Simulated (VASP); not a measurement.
Input of a VASP 6.6.1 run:

Contents of INCAR:

```
SYSTEM = FrF
ALGO = Normal
EDIFF = 1E-6
ENCUT = 600
GGA = PS
GGA_COMPAT = .FALSE.
ISIF = 2
ISMEAR = 0
LASPH = .TRUE.
LCHARG = .TRUE.
LELF = .TRUE.
LREAL = .FALSE.
LVHAR = .TRUE.
LWAVE = .FALSE.
NBANDS = 15
NELM = 120
PREC = Accurate
SIGMA = 0.05
```

KPOINTS

```
k-points
0
G
  6 6 6
  0 0 0
```

Contents of POSCAR:

```
FrF
1.0
    3.6745384407      0.0000000000      0.0000000000
    0.0000000000      3.6745384407      0.0000000000
    0.0000000000      0.0000000000      3.6745384407
Fr F
1 1
Direct
    0.0000000000      0.0000000000      0.0000000000
    0.5000000000      0.5000000000      0.5000000000
```

Potentials or basis: VASP PAW PBE potentials, release 64 (Fr_sv, F).

Launch:

```bash
$ cat potpaw_PBE.64/Fr_sv/POTCAR potpaw_PBE.64/F/POTCAR > POTCAR
$ mpirun -np 1 vasp_std > vasp.out
```

Estimate the pressure.

0.4 GPa.

Predict the band gap on the k mesh.

5.29 eV.

Caveat: the PAW data sets were made with another functional, which shifts forces and pressure a little; spin-orbit coupling is left out, which moves the levels of the heavy elements.

Run time: the PBEsol single point behind this (2 atoms in its input) took 17 s of wall time on one MPI rank of Intel Xeon Platinum 8488C (Sapphire Rapids). The host was shared, so the time is rough.
